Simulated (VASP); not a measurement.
# PtF2 (P6/mmm) in VASP: relaxation of cell and atoms with PBE

Aim: the relaxation of cell and atoms of PtF2 with PBE.

All numbers are computed with VASP 6.6.1; they aren't measurements. Logs are shortened: lines on timing, memory, paths and dates and some standing lists are left out, and cuts for length are marked.

## (1) The cell of the first run

The structure is hexagonal, space group P6/mmm (No. 191). Conventional cell: a = 4.526 Å, b = 4.526 Å, c = 4.970 Å, α = 90.00°, β = 90.00°, γ = 120.00°. Within 1.8 Å of Pt (site symmetry -6m2) lie 2 F at 1.37 Å. Within 1.8 Å of F (site symmetry 3m) lie 1 Pt at 1.37 Å.

The cell was generated, and may not be a known phase.

## (2) Relaxation of cell and atoms, PBE

The input, INCAR:

```
PREC     = Accurate       # precision mode
ENCUT    = 600            # plane-wave cutoff, eV
EDIFF    = 1E-7           # SCF threshold, eV
ISMEAR   = 0              # smearing method
SIGMA    = 0.15           # smearing width, eV
LREAL    = False          # projectors in reciprocal space
LASPH    = True           # aspherical terms in the spheres
NELM     = 120            # most SCF steps
ALGO     = Normal         # electronic algorithm
ISIF     = 3              # what is computed and relaxed
LWAVE    = False          # write WAVECAR
LCHARG   = False          # write CHGCAR
GGA      = PE             # functional
IBRION   = 2              # ionic algorithm
NSW      = 36             # ionic steps
EDIFFG   = -0.08          # ionic threshold
GGA_COMPAT= False        
NELMIN   = 4
```

The input, KPOINTS:

```
regular mesh
0
Gamma
  3 3 3
```

The input, POSCAR:

```
PtF2
1.0
    4.5255203700      0.0000000000      0.0000000000
   -2.2627601900      3.9192156100      0.0000000000
    0.0000000000      0.0000000000      4.9704688800
Pt F
2 4
Direct
    0.3333333300      0.6666666700      0.5000000000
    0.6666666700      0.3333333300      0.5000000000
    0.3333333300      0.6666666700      0.2249491800
    0.3333333300      0.6666666700      0.7750508200
    0.6666666700      0.3333333300      0.7750508200
    0.6666666700      0.3333333300      0.2249491800
```

Potentials or basis: VASP PAW PBE potentials, release 64 (Pt, F).

Command:

```console
$ cat potpaw_PBE.64/Pt/POTCAR potpaw_PBE.64/F/POTCAR > POTCAR
$ mpirun -np 1 vasp_std > vasp.out
```

OUTCAR:

```text
PREC = Accurate
   ENCUT = 600
   EDIFF = 1E-7
   ISMEAR = 0
   LREAL = False
   LASPH = True
   NELM = 120
   ISIF = 3
   GGA = PE
   IBRION = 2
   NSW = 36
   EDIFFG = -0.08
   NELMIN = 4

 ion  position               nearest neighbor table
   1  0.333  0.667  0.500-   3 1.37   4 1.37   2 2.61   2 2.61   2 2.61
   2  0.667  0.333  0.500-   5 1.37   6 1.37   1 2.61   1 2.61   1 2.61
   3  0.333  0.667  0.225-   1 1.37
   4  0.333  0.667  0.775-   1 1.37
   5  0.667  0.333  0.775-   2 1.37
   6  0.667  0.333  0.225-   2 1.37

  LATTYP: Found a hexagonal cell.
 ALAT       =     4.5255203700
 C/A-ratio  =     1.0983198558

  Lattice vectors:

 A1 = (   4.5255203700,   0.0000000000,   0.0000000000)
 A2 = (  -2.2627601900,   3.9192156100,   0.0000000000)
 A3 = (   0.0000000000,   0.0000000000,   4.9704688800)

Analysis of symmetry for initial positions (statically):
=====================================================================
 Subroutine PRICEL returns:
 Original cell was already a primitive cell.

 Routine SETGRP: Setting up the symmetry group for a
 hexagonal supercell.

 Subroutine GETGRP returns: Found 24 space group operations
 (whereof 24 operations were pure point group operations)
 out of a pool of 24 trial point group operations.

The static configuration has the point symmetry D_6h.

Analysis of symmetry for dynamics (positions and initial velocities):
=====================================================================
 Subroutine PRICEL returns:
 Original cell was already a primitive cell.

 Routine SETGRP: Setting up the symmetry group for a
 hexagonal supercell.

 Subroutine GETGRP returns: Found 24 space group operations
 (whereof 24 operations were pure point group operations)
 out of a pool of 24 trial point group operations.

The dynamic configuration has the point symmetry D_6h.

 Subroutine INISYM returns: Found 24 space group operations
 (whereof 24 operations are pure point group operations),
 and found     1 'primitive' translations

----------------------------------------------------------------------------------------

                                     Primitive cell

  volume of cell :      88.1587

  direct lattice vectors                    reciprocal lattice vectors
     4.525520370  0.000000000  0.000000000     0.220969064  0.127576549  0.000000000
    -2.262760190  3.919215610  0.000000000     0.000000000  0.255153097  0.000000000
     0.000000000  0.000000000  4.970468880     0.000000000  0.000000000  0.201188263

  length of vectors
     4.525520370  4.525520376  4.970468880     0.255153097  0.255153097  0.201188263

  position of ions in fractional coordinates (direct lattice)
     0.333333330  0.666666670  0.500000000
     0.666666670  0.333333330  0.500000000
     0.333333330  0.666666670  0.224949180
     0.333333330  0.666666670  0.775050820
     0.666666670  0.333333330  0.775050820
     0.666666670  0.333333330  0.224949180

  ion indices of the primitive-cell ions
   primitive index   ion index
                 1           1
                 2           2
                 3           3
                 4           4
                 5           5
                 6           6

----------------------------------------------------------------------------------------

 KPOINTS: regular mesh

Automatic generation of k-mesh.
 Grid dimensions read from file:
 generate k-points for:    3    3    3

 Generating k-lattice:

  Cartesian coordinates                     Fractional coordinates (reciprocal lattice)
     0.073656355  0.042525516  0.000000000     0.333333333 -0.000000000  0.000000000
     0.000000000  0.085051032  0.000000000     0.000000000  0.333333333  0.000000000
     0.000000000  0.000000000  0.067062754     0.000000000  0.000000000  0.333333333

  Length of vectors
     0.085051032  0.085051032  0.067062754

  Shift w.r.t. Gamma in fractional coordinates (k-lattice)
     0.000000000  0.000000000  0.000000000

 Subroutine IBZKPT returns following result:
 ===========================================

 Found      6 irreducible k-points:

 Following reciprocal coordinates:
            Coordinates               Weight
  0.000000  0.000000  0.000000      1.000000
  0.333333  0.000000  0.000000      6.000000
  0.333333  0.333333  0.000000      2.000000
  0.000000  0.000000  0.333333      2.000000
  0.333333  0.000000  0.333333     12.000000
  0.333333  0.333333  0.333333      4.000000
   k-points           NKPTS =      6   k-points in BZ     NKDIM =      6   number of bands    NBANDS=     28
   number of dos      NEDOS =    301   number of ions     NIONS =      6
   total plane-waves  NPLWV =  51840
   dimension x,y,z NGX =    36 NGY =   36 NGZ =   40
   dimension x,y,z NGXF=    72 NGYF=   72 NGZF=   80
   ions per type =               2   4
   NGX,Y,Z   is equivalent  to a cutoff of  13.22, 13.22, 13.38 a.u.
   NGXF,Y,Z  is equivalent  to a cutoff of  26.45, 26.45, 26.76 a.u.
 SYSTEM =  unknown system
   PREC   = accura    normal or accurate (medium, high low for compatibility)
   ISTART =      0    job   : 0-new  1-cont  2-samecut
   ICHARG =      2    charge: 1-file 2-atom 10-const
   ISPIN  =      1    spin polarized calculation?
   LNONCOLLINEAR =      F non collinear calculations
   LSORBIT =      F    spin-orbit coupling
   LASPH  =      T    aspherical Exc in radial PAW
   ENCUT  =  600.0 eV  44.10 Ry    6.64 a.u.   9.04  9.04  9.93*2*pi/ulx,y,z
   NELM   =    120;   NELMIN=  4; NELMDL= -5     # of ELM steps
   EDIFF  = 0.1E-06   stopping-criterion for ELM
   LREAL  =      F    real-space projection
   EDIFFG = -.8E-01   stopping-criterion for IOM
   NSW    =     36    number of steps for IOM
   IBRION =      2    ionic relax: 0-MD 1-quasi-New 2-CG
   NFREE  =      1    steps in history (QN), initial steepest desc. (CG)
   ISIF   =      3    stress and relaxation
   ISYM   =      2    0-nonsym 1-usesym 2-fastsym
   POTIM  = 0.5000    time-step for ionic-motion
   TEBEG  =    0.0;   TEEND  =   0.0 temperature during run
   PSTRESS=    0.0 pullay stress
   NELECT =      48.0000    total number of electrons
   NUPDOWN=      -1.0000    fix difference up-down
   EMIN   =  10.00;   EMAX   =-10.00  energy-range for DOS
   EFERMI =   0.00;   METHOD = LEGACY
   ISMEAR =     0;   SIGMA  =   0.15  broadening in eV -4-tet -1-fermi 0-gaus
   EFERMI_NEDOS =   21; number of points for ismear=-14 and -15
   IALGO  =     38    algorithm
   IMIX   =      4    mixing-type and parameters
     AMIX     =   0.40;   BMIX     =  1.00
     AMIX_MAG =   1.60;   BMIX_MAG =  1.00
  volume/ion in A,a.u.               =      14.69        99.15
  Fermi-wavevector in a.u.,A,eV,Ry     =   1.336801  2.526188 24.314128  1.787038
  Thomas-Fermi vector in A             =   2.465400
   LORBIT       =      0    0 simple, 1 ext, 2 COOP (PROOUT), +10 PAW based schemes
   GGA     = PE    functional components
   LHFCALC =     F    Hartree Fock is set to
   AEXX    =    0.0000 exact exchange contribution
   IVDW    =     0    specifies the selected vdW correction
   LEPSILON=     F    determine dielectric tensor
   LRPA    =     F    only Hartree local field effects (RPA)
 conjugate gradient relaxation of ions
 non-spin polarized calculation
 Gauss-broadening in eV      SIGMA  =   0.15
  energy-cutoff  :      600.00
  volume of cell :       88.16
 maximum number of plane-waves:      2967
   NGX = 19   NGY = 19   NGZ = 19

--------------------------------------- Ionic step        1  -------------------------------------------

 number of electron      48.0000020 magnetization

 Free energy of the ion-electron system (eV)
  ---------------------------------------------------
  ext. energy  EPLUGINS =         0.00000000
  ---------------------------------------------------
  free energy    TOTEN  =        17.03536597 eV

  energy without entropy =       17.06992679  energy(sigma->0) =       17.05264638

------------------------ aborting loop because EDIFF is reached ----------------------------------------

  FORCE on cell =-STRESS in cart. coord.  units (eV):
  Direction    XX          YY          ZZ          XY          YZ          ZX
  --------------------------------------------------------------------------------------
  -------------------------------------------------------------------------------------
  Total       11.8777826     11.8777826    307.1736173     -0.0000000      0.0000000      0.0000000
  in kB      215.8643456    215.8643461   5582.5092983     -0.0000003      0.0000000      0.0000000
  external PRESSURE =    2004.7459966 kB  Pullay stress =       0.0000000 kB
[... 101 lines left out ...]
  FREE ENERGIE OF THE ION-ELECTRON SYSTEM (eV)
  ---------------------------------------------------
  free  energy   TOTEN  =        12.3553189949 eV

  energy  without entropy=       12.4810844746  energy(sigma->0) =       12.41820173

 E-fermi :   7.0639     XC(G=0): -10.2069

 val. band max:        7.0191178426   @ k =   0.3333   0.0000   0.0000
 cond. band min:       7.0910706780   @ k =   0.3333   0.3333   0.0000
 fundamental gap:      0.0719528353
 Fermi energy:         7.0639019070

 k-point     1 :       0.0000    0.0000    0.0000
  band No.  band energies     occupation
      1     -24.7236      2.00000
      2     -24.1991      2.00000
      3     -19.5847      2.00000
      4     -19.0435      2.00000
      5      -8.1137      2.00000
      6      -7.3170      2.00000
[... 175 lines left out ...]
     27       7.8569      0.00000
     28      12.4386      0.00000

 E-fermi :   0.0683     XC(G=0):  -8.8293

 val. band max:        0.0485594176   @ k =   0.0000   0.0000   0.3333
 cond. band min:       0.1500041510   @ k =   0.0000   0.0000   0.0000
 fundamental gap:      0.1014447334
 Fermi energy:         0.0682576281

 k-point     1 :       0.0000    0.0000    0.0000
  band No.  band energies     occupation
      1     -22.7224      2.00000
      2     -22.1367      2.00000
      3     -21.9833      2.00000
      4     -21.4474      2.00000
      5      -6.9990      2.00000
      6      -6.3906      2.00000
[... 175 lines left out ...]
     27       3.3660      0.00000
     28       5.6577      0.00000

[... ionic steps 4 to 28 ...]

--------------------------------------- Ionic step       29  -------------------------------------------

 number of electron      48.0000011 magnetization

------------------------ aborting loop because EDIFF is reached ----------------------------------------

  FORCE on cell =-STRESS in cart. coord.  units (eV):
  Direction    XX          YY          ZZ          XY          YZ          ZX
  --------------------------------------------------------------------------------------
  -------------------------------------------------------------------------------------
  Total        0.1229188      0.1229188      1.5501283     -0.0000000      0.0000000      0.0000000
  in kB        1.8163132      1.8163132     22.9055195     -0.0000000      0.0000000      0.0000000
  external PRESSURE =       8.8460486 kB  Pullay stress =       0.0000000 kB
[... 65 lines left out ...]
  energy  without entropy=      -23.5504426967  energy(sigma->0) =      -23.59837967

--------------------------------------- Ionic step       31  -------------------------------------------

 number of electron      48.0000070 magnetization

 Free energy of the ion-electron system (eV)
  ---------------------------------------------------
  ext. energy  EPLUGINS =         0.00000000
  ---------------------------------------------------
  free energy    TOTEN  =       -23.66565118 eV

  energy without entropy =      -23.57622615  energy(sigma->0) =      -23.62093867

 E-fermi :  -0.4282     XC(G=0):  -8.5480

 val. band max:       -0.4314460116   @ k =   0.0000   0.0000   0.3333
 cond. band min:      -0.3660618616   @ k =   0.0000   0.0000   0.0000
 fundamental gap:      0.0653841500
 Fermi energy:        -0.4281594892

 k-point     1 :       0.0000    0.0000    0.0000
  band No.  band energies     occupation
      1     -23.0503      2.00000
      2     -22.5196      2.00000
      3     -22.4412      2.00000
      4     -21.9485      2.00000
      5      -7.2166      2.00000
      6      -6.6574      2.00000
[... 208 lines left out ...]
  FREE ENERGIE OF THE ION-ELECTRON SYSTEM (eV)
  ---------------------------------------------------
  free  energy   TOTEN  =       -23.6656511829 eV

  energy  without entropy=      -23.5762261544  energy(sigma->0) =      -23.62093867

 reached required accuracy - stopping structural energy minimisation
```

Wall time 9.5 min (1 thread of Intel Xeon (Emerald Rapids), shared host); peak memory 0.24 GiB.

What came out:

```yaml
Free_energy: -23.6657 eV
Relaxed_volume: 18.56 Å³/atom
Relaxed_cell: a = 4.519 Å, b = 4.519 Å, c = 6.297 Å, α = 90.00°, β = 90.00°, γ = 120.00°
Space_group_after_relaxing_to_0.1_Å: P6/mmm (No. 191)
Pressure_after_relaxing: -0.5 GPa
Largest_force_after_relaxing: 0.067 eV/Å
Band_gap_on_the_k_mesh: zero (bands 24 and 25 overlap by 0.07 eV)
```

Forces on the atoms (eV/Å):
```
Pt   0.000  0.000  0.000
Pt   0.000  0.000  0.000
F    0.000  0.000 -0.067
F    0.000  0.000  0.067
F    0.000  0.000  0.067
F    0.000  0.000 -0.067
```

Stress tensor (GPa, compression positive):
```
-0.62  0.00  0.00
 0.00 -0.62  0.00
 0.00  0.00 -0.37
```

Final structure:
```
CELL_PARAMETERS angstrom
4.51936 0.00000 0.00000
-2.25968 3.91388 0.00000
0.00000 0.00000 6.29665
ATOMIC_POSITIONS crystal
Pt 0.33333 0.66667 0.50000
Pt 0.66667 0.33333 0.50000
F 0.33333 0.66667 0.79978
F 0.33333 0.66667 0.20022
F 0.66667 0.33333 0.20022
F 0.66667 0.33333 0.79978
```

Caveat: the k points lie up to 0.54 Å⁻¹ apart in the final cell; the volume moved by over 15 % at a fixed basis, so the end points are rough; spin-orbit coupling is left out, which moves the levels of the heavy elements; the relaxation stopped at a loose force limit of 0.08 eV/Å, so its end isn't a converged minimum.

The gap in the log of VASP goes by the Fermi energy; the results here count the filled bands.